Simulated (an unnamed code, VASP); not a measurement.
**One calculation of Ga2BSb3, two programs**

File INCAR:

```
SYSTEM = Ga2BSb3
PREC     = Accurate       ! precision mode
ENCUT    = 600            ! plane-wave cutoff, eV
EDIFF    = 1E-6           ! SCF threshold, eV
ISMEAR   = 0              ! smearing method
SIGMA    = 0.1            ! smearing width, eV
LREAL    = .FALSE.        ! projectors in reciprocal space
LASPH    = .TRUE.         ! aspherical terms in the spheres
NELM     = 80             ! most SCF steps
ALGO     = Normal         ! electronic algorithm
ISIF     = 3              ! what is computed and relaxed
LWAVE    = .FALSE.        ! write WAVECAR
LCHARG   = .FALSE.        ! write CHGCAR
GGA      = PE             ! functional
IBRION   = 2              ! ionic algorithm
NSW      = 90             ! ionic steps
EDIFFG   = -0.04          ! ionic threshold
```

The input KPOINTS:

```
regular mesh
0
G
  4 4 4
  0 0 0
```

Contents of POSCAR:

```
Ga2BSb3
1.0
    6.2954018642      0.0000000000      0.0000000000
    0.0000000000      6.2954018642      0.0000000000
    0.0000000000      0.0000000000      5.0224814762
Ga B Sb
2 1 3
Direct
    0.0000000000      0.5000000000      0.0000000000
    0.5000000000      0.0000000000      0.0000000000
    0.5000000000      0.5000000000      0.5000000000
    0.0000000000      0.0000000000      0.7505139900
    0.0000000000      0.0000000000      0.2494860100
    0.5000000000      0.5000000000      0.0000000000
```

Input for the unnamed code:

```yaml
crystal:
  lattice:
    - [6.2954018642, 0.0, 0.0]
    - [0.0, 6.2954018642, 0.0]
    - [0.0, 0.0, 5.0224814762]
  atoms:
    - { symbol: Ga, position: [0.0, 0.5, 0.0] }
    - { symbol: Ga, position: [0.5, 0.0, 0.0] }
    - { symbol: B, position: [0.5, 0.5, 0.5] }
    - { symbol: Sb, position: [0.0, 0.0, 0.75051399] }
    - { symbol: Sb, position: [0.0, 0.0, 0.24948601] }
    - { symbol: Sb, position: [0.5, 0.5, 0.0] }
basis:
  ecutwfc: 420
kpoints:
  mp_grid: { grid: [4, 4, 4] }
hamiltonian:
  xc: pbe
scf:
  occupations: { method: gaussian, width: 0.1 }
  lower_state_search: "off"
output:
  forces: true
  stress: true
  eigenvalues: true
relax:
  adjacent_minimum: "off"
  f_tol: 0.04
  max_steps: 70
  cell: { stress_tol: 0.4 }
```

Alike in both runs: task relaxation of cell and atoms; functional PBE; k mesh 4 × 4 × 4; occupations gaussian, width 0.1 eV; no spin polarisation.

|  | VASP | unnamed code |
| --- | --- | --- |
| version | VASP 6.6.1 | unnamed code |
| potentials or method | VASP PAW PBE potentials, release 64 (Ga_d, B, Sb), cutoff 600 eV | scalar-relativistic, plane waves, PAW |
| valence electrons in the cell | 44 | 74 |

|  | VASP | unnamed code | unnamed code less VASP |
| --- | --- | --- | --- |
| gap on the k mesh at the Fermi level, each at its own relaxed structure (eV) | none | none | - |
| relaxed volume (Å³/atom) | 27.38 | 27.37 | -0.008 |
| relaxed cell length with the largest relative difference (Å) | 5.547 | 5.537 | -0.0107 |

A gap of «none» marks a metal or a gap that the smearing closes. VASP's potentials hold 44 valence electrons a cell and the unnamed code's 74, so a difference there can come from the potentials and not from the codes.

Spin-orbit coupling is off throughout. Noted on VASP's run: the volume moved by over 15 %.

Cost of the runs:

- unnamed code: 136 s of wall time on 1 thread of an Intel Xeon at 2.7 GHz, started by `dft run input.yaml --threads 1 --pin off --max-ram 2560MiB --backend cpu --events-out ev --progress --plain --runs-dir out`.

Each run was timed once on a host shared with other jobs, which can slow it. The unnamed code's time covers its whole relaxation, of 10 steps. The unnamed code was a development build. These times show the scale of the cost.
